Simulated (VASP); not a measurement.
# BN (I-4m2) in VASP: a series of runs, part 2 of 2

VASP 6.6.1. Earlier steps stand in the parts before.

### Step 5. Single point, PBE (strained cell)

File INCAR:

```
PREC = Accurate
ENCUT = 600
EDIFF = 1E-6
ISMEAR = 0
SIGMA = 0.02
LREAL = F
LASPH = T
NELM = 120
ALGO = Normal
ISIF = 2
LWAVE = F
LCHARG = F
GGA = PE
NBANDS = 11
GGA_COMPAT = F
```

File KPOINTS:

```
regular mesh
0
Gamma
  10 10 10
```

File POSCAR:

```
BN
1.0
    0.0000000000      1.8301631833      1.8011704992
    1.8301631833      0.0000000000      1.8011704992
    1.8301631833      1.8301631833      0.0000000000
B N
1 1
Direct
    0.0000000000      0.0000000000      0.0000000000
    0.2500000000      0.2500000000      0.2500000000
```

Potentials or basis: VASP PAW PBE potentials, release 64 (B, N).

The run is started by

```bash
> cat potpaw_PBE.64/B/POTCAR potpaw_PBE.64/N/POTCAR > POTCAR
> mpirun -np 1 vasp_std > vasp.out
```

OUTCAR:

```text
PREC = Accurate
   ENCUT = 600
   EDIFF = 1E-6
   ISMEAR = 0
   LREAL = F
   LASPH = T
   NELM = 120
   ISIF = 2
   GGA = PE

 ion  position               nearest neighbor table
   1  0.000  0.000  0.000-   2 1.58   2 1.58   2 1.58   2 1.58
   2  0.250  0.250  0.250-   1 1.58   1 1.58   1 1.58   1 1.58

  LATTYP: Found a body centered tetragonal cell.
 ALAT       =     2.5882415952
 C/A-ratio  =     1.3918101792

  Lattice vectors:

 A1 = (   0.0000000000,  -1.8301631833,  -1.8011704992)
 A2 = (   0.0000000000,   1.8301631833,  -1.8011704992)
 A3 = (   1.8301631833,   0.0000000000,   1.8011704992)

Analysis of symmetry for initial positions (statically):
=====================================================================
 Subroutine PRICEL returns:
 Original cell was already a primitive cell.

 Routine SETGRP: Setting up the symmetry group for a
 body centered tetragonal supercell.

 Subroutine GETGRP returns: Found  8 space group operations
 (whereof  8 operations were pure point group operations)
 out of a pool of 16 trial point group operations.

The static configuration has the point symmetry D_2d.

Analysis of symmetry for dynamics (positions and initial velocities):
=====================================================================
 Subroutine PRICEL returns:
 Original cell was already a primitive cell.

 Routine SETGRP: Setting up the symmetry group for a
 body centered tetragonal supercell.

 Subroutine GETGRP returns: Found  8 space group operations
 (whereof  8 operations were pure point group operations)
 out of a pool of 16 trial point group operations.

The dynamic configuration has the point symmetry D_2d.

 Subroutine INISYM returns: Found  8 space group operations
 (whereof  8 operations are pure point group operations),
 and found     1 'primitive' translations

----------------------------------------------------------------------------------------

                                     Primitive cell

  volume of cell :      12.0660

  direct lattice vectors                    reciprocal lattice vectors
     0.000000000  1.830163183  1.801170499    -0.273199682  0.273199682  0.277597263
     1.830163183  0.000000000  1.801170499     0.273199682 -0.273199682  0.277597263
     1.830163183  1.830163183  0.000000000     0.273199682  0.273199682 -0.277597263

  length of vectors
     2.567822510  2.567822510  2.588241595     0.475748224  0.475748224  0.475748224

  position of ions in fractional coordinates (direct lattice)
     0.000000000  0.000000000  0.000000000
     0.250000000  0.250000000  0.250000000

  ion indices of the primitive-cell ions
   primitive index   ion index
                 1           1
                 2           2

----------------------------------------------------------------------------------------

 KPOINTS: regular mesh

Automatic generation of k-mesh.
 Grid dimensions read from file:
 generate k-points for:   10   10   10

 Generating k-lattice:

  Cartesian coordinates                     Fractional coordinates (reciprocal lattice)
    -0.027319968  0.027319968  0.027759726     0.100000000 -0.000000000  0.000000000
[... 21 lines left out ...]
  0.500000  0.000000  0.000000      4.000000
[... 16 lines left out ...]
  0.300000  0.300000  0.000000      2.000000
  0.400000  0.300000  0.000000      8.000000
 [... further k-points ...]
   k-points           NKPTS =    102   k-points in BZ     NKDIM =    102   number of bands    NBANDS=     11
   number of dos      NEDOS =    301   number of ions     NIONS =      2
   total plane-waves  NPLWV =  13824
   dimension x,y,z NGX =    24 NGY =   24 NGZ =   24
   dimension x,y,z NGXF=    48 NGYF=   48 NGZF=   48
   ions per type =               1   1
   NGX,Y,Z   is equivalent  to a cutoff of  15.54, 15.54, 15.42 a.u.
   NGXF,Y,Z  is equivalent  to a cutoff of  31.08, 31.08, 30.83 a.u.
 SYSTEM =  unknown system
   PREC   = accura    normal or accurate (medium, high low for compatibility)
   ISTART =      0    job   : 0-new  1-cont  2-samecut
   ICHARG =      2    charge: 1-file 2-atom 10-const
   ISPIN  =      1    spin polarized calculation?
   LNONCOLLINEAR =      F non collinear calculations
   LSORBIT =      F    spin-orbit coupling
   LASPH  =      T    aspherical Exc in radial PAW
   ENCUT  =  600.0 eV  44.10 Ry    6.64 a.u.   5.13  5.13  5.17*2*pi/ulx,y,z
   NELM   =    120;   NELMIN=  2; NELMDL= -5     # of ELM steps
   EDIFF  = 0.1E-05   stopping-criterion for ELM
   LREAL  =      F    real-space projection
   EDIFFG = 0.1E-04   stopping-criterion for IOM
   NSW    =      0    number of steps for IOM
   IBRION =     -1    ionic relax: 0-MD 1-quasi-New 2-CG
   NFREE  =      0    steps in history (QN), initial steepest desc. (CG)
   ISIF   =      2    stress and relaxation
   ISYM   =      2    0-nonsym 1-usesym 2-fastsym
   POTIM  = 0.5000    time-step for ionic-motion
   TEBEG  =    0.0;   TEEND  =   0.0 temperature during run
   PSTRESS=    0.0 pullay stress
   NELECT =       8.0000    total number of electrons
   NUPDOWN=      -1.0000    fix difference up-down
   EMIN   =  10.00;   EMAX   =-10.00  energy-range for DOS
   EFERMI =   0.00;   METHOD = LEGACY
   ISMEAR =     0;   SIGMA  =   0.02  broadening in eV -4-tet -1-fermi 0-gaus
   EFERMI_NEDOS =   21; number of points for ismear=-14 and -15
   IALGO  =     38    algorithm
   IMIX   =      4    mixing-type and parameters
     AMIX     =   0.40;   BMIX     =  1.00
     AMIX_MAG =   1.60;   BMIX_MAG =  1.00
  volume/ion in A,a.u.               =       6.03        40.71
  Fermi-wavevector in a.u.,A,eV,Ry     =   1.427524  2.697629 27.726280  2.037824
  Thomas-Fermi vector in A             =   2.547684
   LORBIT       =      0    0 simple, 1 ext, 2 COOP (PROOUT), +10 PAW based schemes
   GGA     = PE    functional components
   LHFCALC =     F    Hartree Fock is set to
   AEXX    =    0.0000 exact exchange contribution
   IVDW    =     0    specifies the selected vdW correction
   LEPSILON=     F    determine dielectric tensor
   LRPA    =     F    only Hartree local field effects (RPA)
 non-spin polarized calculation
 Gauss-broadening in eV      SIGMA  =   0.02
  energy-cutoff  :      600.00
  volume of cell :       12.07
 maximum number of plane-waves:       415
 NGX is ok and might be reduce to    24

 number of electron       8.0000001 magnetization

 Free energy of the ion-electron system (eV)
  ---------------------------------------------------
  ext. energy  EPLUGINS =         0.00000000
  ---------------------------------------------------
  free energy    TOTEN  =       -17.44876312 eV

  energy without entropy =      -17.44876312  energy(sigma->0) =      -17.44876312

 E-fermi :   7.4843     XC(G=0): -12.7171

 val. band max:        7.2425607450   @ k =   0.0000   0.0000   0.0000
 cond. band min:      11.4008784936   @ k =   0.5000   0.5000   0.0000
 fundamental gap:      4.1583177487
 Fermi energy:         7.4843447769

 k-point     1 :       0.0000    0.0000    0.0000
  band No.  band energies     occupation
      1     -12.8477      2.00000
      2       7.0912      2.00000
      3       7.0912      2.00000
      4       7.2426      2.00000
      5      15.7865      0.00000
      6      15.8992      0.00000
      7      15.8992      0.00000
      8      17.1436      0.00000
      9      31.4953      0.00000
     10      34.2461      0.00000
     11      34.9825      0.00000
[... 309 lines left out ...]
 k-point    24 :       0.4000    0.3000    0.0000
  band No.  band energies     occupation
      1      -9.0751      2.00000
      2       0.5231      2.00000
      3       2.6891      2.00000
      4       3.0319      2.00000
      5      13.0332      0.00000
      6      17.4388      0.00000
      7      22.3795      0.00000
      8      22.4568      0.00000
      9      26.7283      0.00000
     10      33.8834      0.00000
     11      38.4216      0.00000

 [... further k-points ...]

------------------------ aborting loop because EDIFF is reached ----------------------------------------

  FORCE on cell =-STRESS in cart. coord.  units (eV):
  Direction    XX          YY          ZZ          XY          YZ          ZX
  --------------------------------------------------------------------------------------
  -------------------------------------------------------------------------------------
  Total       -0.6070690     -0.6070690      0.1021701      0.0000000      0.0000000     -0.0000000
  in kB      -80.6091262    -80.6091262     13.5665677      0.0000000      0.0000000     -0.0000000
  external PRESSURE =     -49.2172282 kB  Pullay stress =       0.0000000 kB

 VOLUME and BASIS-vectors are now :
 -----------------------------------------------------------------------------
  energy-cutoff  :      600.00
  volume of cell :       12.07
      direct lattice vectors                 reciprocal lattice vectors
     0.000000000  1.830163183  1.801170499    -0.273199682  0.273199682  0.277597263
     1.830163183  0.000000000  1.801170499     0.273199682 -0.273199682  0.277597263
     1.830163183  1.830163183  0.000000000     0.273199682  0.273199682 -0.277597263

 POSITION                                       TOTAL-FORCE (eV/Angst)
 -----------------------------------------------------------------------------------
      0.00000      0.00000      0.00000         0.000000      0.000000      0.000000
      0.91508      0.91508      0.90059        -0.000000     -0.000000     -0.000000
 -----------------------------------------------------------------------------------
    total drift:                                0.000000      0.000000      0.000000

  FREE ENERGIE OF THE ION-ELECTRON SYSTEM (eV)
  ---------------------------------------------------
  free  energy   TOTEN  =       -17.4487631245 eV

  energy  without entropy=      -17.4487631245  energy(sigma->0) =      -17.44876312
```

OSZICAR:

```text
N       E                     dE             d eps       ncg     rms          rms(c)
DAV:   1     0.151653973150E+02    0.15165E+02   -0.54208E+03  2268   0.810E+02
DAV:   2    -0.177035828329E+02   -0.32869E+02   -0.31741E+02  2689   0.187E+02
DAV:   3    -0.183810753518E+02   -0.67749E+00   -0.67652E+00  2687   0.226E+01
DAV:   4    -0.183819752374E+02   -0.89989E-03   -0.89987E-03  2406   0.919E-01
DAV:   5    -0.183819761165E+02   -0.87905E-06   -0.87904E-06  2643   0.288E-02    0.656E+00
DAV:   6    -0.175272611900E+02    0.85471E+00   -0.29792E+00  2563   0.104E+01    0.317E+00
DAV:   7    -0.174621267862E+02    0.65134E-01   -0.92932E-02  2460   0.257E+00    0.188E+00
DAV:   8    -0.174484986257E+02    0.13628E-01   -0.34926E-02  2477   0.136E+00    0.181E-01
DAV:   9    -0.174486671324E+02   -0.16851E-03   -0.96001E-04  2376   0.261E-01    0.813E-02
DAV:  10    -0.174487577014E+02   -0.90569E-04   -0.12668E-04  2426   0.102E-01    0.151E-02
DAV:  11    -0.174487630474E+02   -0.53460E-05   -0.91046E-06  2657   0.253E-02    0.103E-02
DAV:  12    -0.174487631245E+02   -0.77094E-07   -0.15066E-06  1407   0.906E-03
   1 F= -.17448763E+02 E0= -.17448763E+02  d E =-.380925E-68
```

stdout:

```text
POSCAR found type information on POSCAR B N
 POSCAR found :  2 types and       2 ions
 scaLAPACK will be used
 LDA part: xc-table for (Slater+PW92), standard interpolation
 POSCAR, INCAR and KPOINTS ok, starting setup
 FFT: planning ... GRIDC
 FFT: planning ... GRID_SOFT
 FFT: planning ... GRID
 WAVECAR not read
 entering main loop
```

Run time: 11 s. Hardware: 1 thread of Intel Xeon 8481C, shared host; peak memory 0.14 GiB.

Results:

* Free energy: -17.4488 eV
* Pressure: -4.9 GPa
* Band gap on the k mesh: 4.16 eV (least direct gap 8.54 eV)

Stress tensor (GPa, compression positive):
```
-8.06  0.00  0.00
 0.00 -8.06  0.00
 0.00  0.00  1.36
```

Levels at points of the mesh, in eV from the valence-band top:
```
           k point  band 2  band 3  band 4  band 5  band 6  band 7
(0.00, 0.00, 0.00)   -0.15   -0.15    0.00    8.54    8.66    8.66
(0.50, 0.00, 0.00)  -10.60   -2.12   -1.88    9.68   10.40   10.65
(0.50, 0.50, 0.00)   -8.72   -5.04   -5.04    4.16    8.76   17.52
(0.50, 0.00, 0.50)   -8.95   -4.83   -4.83    4.43    9.13   17.35
```

Caveat: the cell differs from its parent crystal (strained cell); the stress differs along the axes, from -8 to 1 GPa. A k mesh can miss the band edges.

### Step 6. Relaxation of the atoms, PBE (strained cell)

File INCAR:

```
ALGO     = Normal         # electronic algorithm
EDIFF    = 1E-7           # SCF threshold, eV
EDIFFG   = -0.002         # ionic threshold
ENCUT    = 520            # plane-wave cutoff, eV
GGA      = PE             # functional
GGA_COMPAT= F            
IBRION   = 2              # ionic algorithm
ISIF     = 2              # what is computed and relaxed
ISMEAR   = 0              # smearing method
LASPH    = T              # aspherical terms in the spheres
LCHARG   = F              # write CHGCAR
LREAL    = F              # projectors in reciprocal space
LWAVE    = F              # write WAVECAR
NELM     = 120            # most SCF steps
NELMIN   = 4            
NSW      = 60             # ionic steps
PREC     = Accurate       # precision mode
SIGMA    = 0.02           # smearing width, eV
```

File KPOINTS:

```
k-points
0
Gamma
  10 10 10
```

File POSCAR:

```
BN
1.0
    0.0000000000      1.8301631833      1.8163444878
    1.8301631833      0.0000000000      1.8163444878
    1.8301631833      1.8301631833      0.0000000000
B N
1 1
Direct
    0.0000000000      0.0000000000      0.0000000000
    0.2500000000      0.2500000000      0.2500000000
```

Potentials or basis: VASP PAW PBE potentials, release 64 (B, N).

The run is started by

```bash
> cat potpaw_PBE.64/B/POTCAR potpaw_PBE.64/N/POTCAR > POTCAR
> mpirun -np 1 vasp_std > vasp.out
```

Wall time 8.5 s (1 thread of Intel Xeon (Emerald Rapids), shared host); peak memory 0.12 GiB.

It converged, with:

| Property | Result |
| --- | --- |
| Free energy | -17.4444 eV |
| Pressure after relaxing | -7.6 GPa |
| Band gap on the k mesh | 4.29 eV (least direct gap 8.59 eV) |

Stress tensor (GPa, compression positive):
```
-9.10  0.00  0.00
 0.00 -9.10  0.00
 0.00  0.00 -4.61
```

Final structure:
```
B N
1.0
     0.00000    1.83016    1.81634
     1.83016    0.00000    1.81634
     1.83016    1.83016    0.00000
B N
1 1
Direct
  0.00000 0.00000 0.00000
  0.25000 0.25000 0.25000
```

Levels at points of the mesh, in eV from the valence-band top:
```tsv
k point	band 1	band 2	band 3	band 4	band 5	band 6	band 7	band 8
(0.00, 0.00, 0.00)	-19.94	-0.07	-0.07	0.00	8.59	8.65	8.65	9.82
(0.50, 0.00, 0.00)	-15.87	-10.47	-1.99	-1.88	9.69	10.45	10.55	14.90
(0.50, 0.50, 0.00)	-14.49	-8.70	-4.87	-4.87	4.30	8.90	17.43	17.43
(0.50, 0.00, 0.50)	-14.57	-8.81	-4.77	-4.77	4.42	9.07	17.35	17.46
```

Caveat: the cell differs from its parent crystal (strained cell). A k mesh can miss the band edges.

### Step 7. The runs side by side

```tsv
task	cell	cutoff (eV)	gap on the mesh (eV)	pressure (GPa)
relaxation of the atoms	atoms relaxed from a = 2.570, b = 2.570, c = 2.588 Å, angles 59.8, 59.8, 60.5°, 2 atoms	520	4.19	-5.3
single point	a = 2.570, b = 2.570, c = 2.588 Å, angles 59.8, 59.8, 60.5°, 2 atoms	600	4.19	-5.5
single point	a = 2.578, b = 2.578, c = 2.588 Å, angles 59.9, 59.9, 60.3°, 2 atoms	600	4.29	-7.9
single point	a = 2.568, b = 2.568, c = 2.588 Å, angles 59.7, 59.7, 60.5°, 2 atoms	600	4.16	-4.9
relaxation of the atoms	atoms relaxed from a = 2.578, b = 2.578, c = 2.588 Å, angles 59.9, 59.9, 60.3°, 2 atoms	520	4.29	-7.6
```

Alike in all rows: level PBE; potentials or basis VASP PAW PBE potentials, release 64 (B, N); no spin polarisation; k mesh 10 × 10 × 10; smearing gaussian 0.02 eV.

Caveats: the stress differs along the axes, from -8 to 0 GPa (at least some runs); the cell stands under tension (at least some runs); the stress differs along the axes, from -8 to 1 GPa (at least some runs).

Absolute energies hang on the potentials; compare differences alone.
